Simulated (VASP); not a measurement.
## MoSe: single point with r2SCAN

Crystal: MoSe.

```
CELL_PARAMETERS angstrom
0.00000 2.83998 2.83998
2.83998 0.00000 2.83998
2.83998 2.83998 0.00000
ATOMIC_POSITIONS crystal
Mo 0.00000 0.00000 0.00000
Se 0.50000 0.50000 0.50000
```

```yaml
Program: VASP 6.6.1
Task: single point
Functional: r2SCAN
Potentials_or_basis: VASP PAW PBE potentials, release 64 (Mo_sv, Se)
Cutoff: 550 eV
k_mesh: 10 × 10 × 10
Occupations: fermi-dirac, width 0.0827 eV
Spin: no spin polarisation
```

- Pressure: -20.1 GPa
- Band gap on the k mesh: zero (bands 10 and 11 overlap by 1.43 eV)

Levels at points of the mesh, in eV from the Fermi level:
```
           k point  band 6  band 7  band 8  band 9  band 10  band 11  band 12  band 13  band 14  band 15
(0.00, 0.00, 0.00)   -2.29   -2.29   -2.29   -1.26    -1.26    -1.26    -0.91    -0.91     1.61     8.95
(0.50, 0.00, 0.00)   -6.52   -4.54   -4.54   -0.06    -0.06     0.32     2.98     3.32     3.32     6.26
(0.50, 0.50, 0.00)   -5.34   -3.47   -3.47   -2.29    -0.34     0.31     0.31     0.90     2.09     8.39
```

It took 120 s on 1 thread of Intel(R) Xeon(R) Processor (Emerald Rapids), with other jobs on the host, peak memory 0.21 GiB.

Caveat: the cell stands under tension; the PAW data sets were made with another functional, which shifts forces and pressure a little.
